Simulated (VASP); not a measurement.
# Zn (Cmce) in VASP: single point with PBEsol

Aim: the single point of Zn with PBEsol.

Everything below comes from runs of VASP 6.6.1. Logs are shortened: lines on timing, memory, paths and dates and some standing lists are left out, and cuts for length are marked.

## (1) The cell of the first run

It takes space group Cmce (No. 64, orthorhombic). Conventional cell: a = 4.224 Å, b = 7.158 Å, c = 4.229 Å, α = 90.00°, β = 90.00°, γ = 90.00°. Within 3.0 Å of Zn (site symmetry m) lie 7 Zn at 2.28 to 2.62 Å.

## (2) Single point, PBEsol

File INCAR:

```
ALGO = Normal
EDIFF = 1E-6
ENCUT = 500
GGA = PS
GGA_COMPAT = F
ISIF = 2
ISMEAR = 0
LASPH = T
LCHARG = F
LREAL = F
LWAVE = F
NBANDS = 32
NELM = 120
PREC = Accurate
SIGMA = 0.1
```

File KPOINTS:

```
k-points
0
Gamma
  6 6 4
```

File POSCAR:

```
Zn
1.0
    2.1117641652     -3.5790486377      0.0000000000
    2.1117641652      3.5790486377      0.0000000000
    0.0000000000      0.0000000000      4.2291463431
Zn
4
Direct
    0.1525000000      0.8475000000      0.0785000000
    0.6525000000      0.3475000000      0.4215000000
    0.8475000000      0.1525000000      0.9215000000
    0.3475000000      0.6525000000      0.5785000000
```

Potentials or basis: VASP PAW PBE potentials, release 64 (Zn).

On the command line:

```console
cat potpaw_PBE.64/Zn/POTCAR > POTCAR
mpirun -np 1 vasp_std > vasp.out
```

OUTCAR:

```text
EDIFF = 1E-6
   ENCUT = 500
   GGA = PS
   ISIF = 2
   ISMEAR = 0
   LASPH = T
   LREAL = F
   NELM = 120
   PREC = Accurate

 ion  position               nearest neighbor table
   1  0.153  0.847  0.078-   3 2.28   4 2.53   4 2.53   2 2.56   2 2.56   3 2.62   3 2.62
   2  0.653  0.347  0.422-   4 2.28   3 2.53   3 2.53   1 2.56   1 2.56   4 2.62   4 2.62
   3  0.847  0.153  0.922-   1 2.28   2 2.53   2 2.53   4 2.56   4 2.56   1 2.62   1 2.62
   4  0.347  0.653  0.578-   2 2.28   1 2.53   1 2.53   3 2.56   3 2.56   2 2.62   2 2.62

  LATTYP: Found a base centered orthorhombic cell.
 ALAT       =     4.2235283304
 B/A-ratio  =     1.6948145521
 C/A-ratio  =     1.0013301705

  Lattice vectors:

 A1 = (   2.1117641652,  -3.5790486377,   0.0000000000)
 A2 = (   2.1117641652,   3.5790486377,   0.0000000000)
 A3 = (   0.0000000000,   0.0000000000,   4.2291463431)

Analysis of symmetry for initial positions (statically):
=====================================================================
 Subroutine PRICEL returns:
 Original cell was already a primitive cell.

 Routine SETGRP: Setting up the symmetry group for a
 base centered orthorhombic supercell.

 Subroutine GETGRP returns: Found  8 space group operations
 (whereof  4 operations were pure point group operations)
 out of a pool of  8 trial point group operations.

The static configuration has the point symmetry C_2h.
 The point group associated with its full space group is D_2h.

Analysis of symmetry for dynamics (positions and initial velocities):
=====================================================================
 Subroutine PRICEL returns:
 Original cell was already a primitive cell.

 Routine SETGRP: Setting up the symmetry group for a
 base centered orthorhombic supercell.

 Subroutine GETGRP returns: Found  8 space group operations
 (whereof  4 operations were pure point group operations)
 out of a pool of  8 trial point group operations.

The dynamic configuration has the point symmetry C_2h.
 The point group associated with its full space group is D_2h.

 Subroutine INISYM returns: Found  8 space group operations
 (whereof  4 operations are pure point group operations),
 and found     1 'primitive' translations

----------------------------------------------------------------------------------------

[... 93 lines left out ...]
   LASPH  =      T    aspherical Exc in radial PAW
   ENCUT  =  500.0 eV  36.75 Ry    6.06 a.u.   7.58  7.58  7.71*2*pi/ulx,y,z
   NELM   =    120;   NELMIN=  2; NELMDL= -5     # of ELM steps
   EDIFF  = 0.1E-05   stopping-criterion for ELM
   LREAL  =      F    real-space projection
   EDIFFG = 0.1E-04   stopping-criterion for IOM
   NSW    =      0    number of steps for IOM
   IBRION =     -1    ionic relax: 0-MD 1-quasi-New 2-CG
   NFREE  =      0    steps in history (QN), initial steepest desc. (CG)
   ISIF   =      2    stress and relaxation
   ISYM   =      2    0-nonsym 1-usesym 2-fastsym
   POTIM  = 0.5000    time-step for ionic-motion
   TEBEG  =    0.0;   TEEND  =   0.0 temperature during run
   PSTRESS=    0.0 pullay stress
   NELECT =      48.0000    total number of electrons
   NUPDOWN=      -1.0000    fix difference up-down
   EMIN   =  10.00;   EMAX   =-10.00  energy-range for DOS
   EFERMI =   0.00;   METHOD = LEGACY
   ISMEAR =     0;   SIGMA  =   0.10  broadening in eV -4-tet -1-fermi 0-gaus
   EFERMI_NEDOS =   21; number of points for ismear=-14 and -15
   IALGO  =     38    algorithm
   IMIX   =      4    mixing-type and parameters
     AMIX     =   0.40;   BMIX     =  1.00
     AMIX_MAG =   1.60;   BMIX_MAG =  1.00
  volume/ion in A,a.u.               =      15.98       107.85
  Fermi-wavevector in a.u.,A,eV,Ry     =   1.487956  2.811829 30.123464  2.214012
  Thomas-Fermi vector in A             =   2.601051
   LORBIT       =      0    0 simple, 1 ext, 2 COOP (PROOUT), +10 PAW based schemes
   GGA     = PS    functional components
   LHFCALC =     F    Hartree Fock is set to
   AEXX    =    0.0000 exact exchange contribution
   IVDW    =     0    specifies the selected vdW correction
   LEPSILON=     F    determine dielectric tensor
   LRPA    =     F    only Hartree local field effects (RPA)
 non-spin polarized calculation
 Gauss-broadening in eV      SIGMA  =   0.10
  energy-cutoff  :      500.00
  volume of cell :       63.93
 maximum number of plane-waves:      1645
   NGX = 15   NGY = 15   NGZ = 15

 number of electron      48.0000004 magnetization

 Free energy of the ion-electron system (eV)
  ---------------------------------------------------
  ext. energy  EPLUGINS =         0.00000000
  ---------------------------------------------------
  free energy    TOTEN  =        -5.12089876 eV

  energy without entropy =       -5.11499654  energy(sigma->0) =       -5.11794765

 E-fermi :   2.2890     XC(G=0): -11.3125

 val. band max:        2.2820721800   @ k =  -0.1667   0.1667   0.0000
 cond. band min:       2.2893219936   @ k =  -0.3333   0.1667   0.0000
 fundamental gap:      0.0072498136
 Fermi energy:         2.2889941857

 k-point     1 :       0.0000    0.0000    0.0000
  band No.  band energies     occupation
      1      -7.6320      2.00000
      2      -5.8988      2.00000
      3      -5.8198      2.00000
      4      -5.8156      2.00000
      5      -5.6785      2.00000
      6      -5.6070      2.00000
[... 829 lines left out ...]
     31      11.4990      0.00000
     32      13.0632      0.00000

 [... further k-points ...]

------------------------ aborting loop because EDIFF is reached ----------------------------------------

  FORCE on cell =-STRESS in cart. coord.  units (eV):
  Direction    XX          YY          ZZ          XY          YZ          ZX
  --------------------------------------------------------------------------------------
  -------------------------------------------------------------------------------------
  Total        1.4203905      5.1310044      2.3619068      0.0000000      0.0000000      0.0000000
  in kB       35.5977550    128.5929756     59.1939888      0.0000000      0.0000000      0.0000000
  external PRESSURE =      74.4615731 kB  Pullay stress =       0.0000000 kB

 VOLUME and BASIS-vectors are now :
 -----------------------------------------------------------------------------
  energy-cutoff  :      500.00
  volume of cell :       63.93
      direct lattice vectors                 reciprocal lattice vectors
     2.111764165 -3.579048638  0.000000000     0.236768863 -0.139701929  0.000000000
     2.111764165  3.579048638  0.000000000     0.236768863  0.139701929  0.000000000
     0.000000000  0.000000000  4.229146343     0.000000000  0.000000000  0.236454338

 POSITION                                       TOTAL-FORCE (eV/Angst)
 -----------------------------------------------------------------------------------
      2.11176      2.48744      0.33199         0.000000     -0.814042      0.215020
      2.11176     -1.09161      1.78259         0.000000     -0.814042     -0.215020
      2.11176     -2.48744      3.89716         0.000000      0.814042     -0.215020
      2.11176      1.09161      2.44656         0.000000      0.814042      0.215020
 -----------------------------------------------------------------------------------
    total drift:                               -0.000000     -0.000000     -0.000000

  FREE ENERGIE OF THE ION-ELECTRON SYSTEM (eV)
  ---------------------------------------------------
  free  energy   TOTEN  =        -5.1208987644 eV

  energy  without entropy=       -5.1149965443  energy(sigma->0) =       -5.11794765
```

OSZICAR:

```text
N       E                     dE             d eps       ncg     rms          rms(c)
DAV:   1     0.290789895513E+03    0.29079E+03   -0.22649E+04  2504   0.228E+03
DAV:   2     0.136852805456E+02   -0.27710E+03   -0.26416E+03  2504   0.398E+02
DAV:   3    -0.546986743102E+01   -0.19155E+02   -0.19007E+02  2896   0.116E+02
DAV:   4    -0.571401331734E+01   -0.24415E+00   -0.24410E+00  2680   0.143E+01
DAV:   5    -0.571445011200E+01   -0.43679E-03   -0.43679E-03  2912   0.544E-01    0.636E+00
DAV:   6    -0.515851786842E+01    0.55593E+00   -0.26387E+00  2888   0.266E+01    0.433E+00
DAV:   7    -0.513339035420E+01    0.25128E-01   -0.11317E-01  2736   0.448E+00    0.221E+00
DAV:   8    -0.512100882598E+01    0.12382E-01   -0.52280E-03  2912   0.713E-01    0.130E-01
DAV:   9    -0.512088438950E+01    0.12444E-03   -0.53322E-04  2888   0.237E-01    0.599E-02
DAV:  10    -0.512090056014E+01   -0.16171E-04   -0.13426E-04  2632   0.760E-02    0.106E-02
DAV:  11    -0.512089936929E+01    0.11909E-05   -0.24134E-06  2152   0.225E-02    0.626E-03
DAV:  12    -0.512089876436E+01    0.60493E-06   -0.27508E-07  1384   0.524E-03
   1 F= -.51208988E+01 E0= -.51179477E+01  d E =-.590222E-02
```

Wall time 47 s (1 thread of Intel Xeon 8481C, shared host); peak memory 0.2 GiB.

Results:

| Property | Result |
| --- | --- |
| Free energy | -5.1209 eV |
| Pressure | 7.4 GPa |
| Largest force | 0.842 eV/Å |
| Band gap on the k mesh | zero (bands 24 and 25 overlap by 5.16 eV) |

Forces in eV/Å, atoms in the order of the input:
```
Zn   0.000 -0.814  0.215
Zn   0.000 -0.814 -0.215
Zn   0.000  0.814 -0.215
Zn   0.000  0.814  0.215
```

Levels at points of the mesh, in eV from the Fermi level:
```
           k point  band 21  band 22  band 23  band 24  band 25  band 26  band 27  band 28
(0.00, 0.00, 0.00)    -6.66    -1.28    -0.73     0.97     1.62     2.63     3.57     3.63
(0.50, 0.00, 0.00)    -6.15    -6.15    -0.48    -0.48     1.18     1.18     3.98     3.98
(0.50, 0.50, 0.00)    -6.15    -5.86    -1.60    -0.15     1.27     2.02     3.65     3.75
(0.00, 0.00, 0.50)    -6.58    -6.58     2.93     2.93     3.11     3.11     4.30     4.30
(0.50, 0.00, 0.50)    -4.27    -4.27    -4.22    -4.22     0.67     0.67     3.78     3.78
(0.50, 0.50, 0.50)    -4.65    -4.65    -3.43    -3.43     1.21     1.21     2.30     2.30
```

Caveat: the k points lie up to 0.37 Å⁻¹ apart, too coarse for converged energies and pressures of a metal; the PAW data sets were made with another functional, which shifts forces and pressure a little.
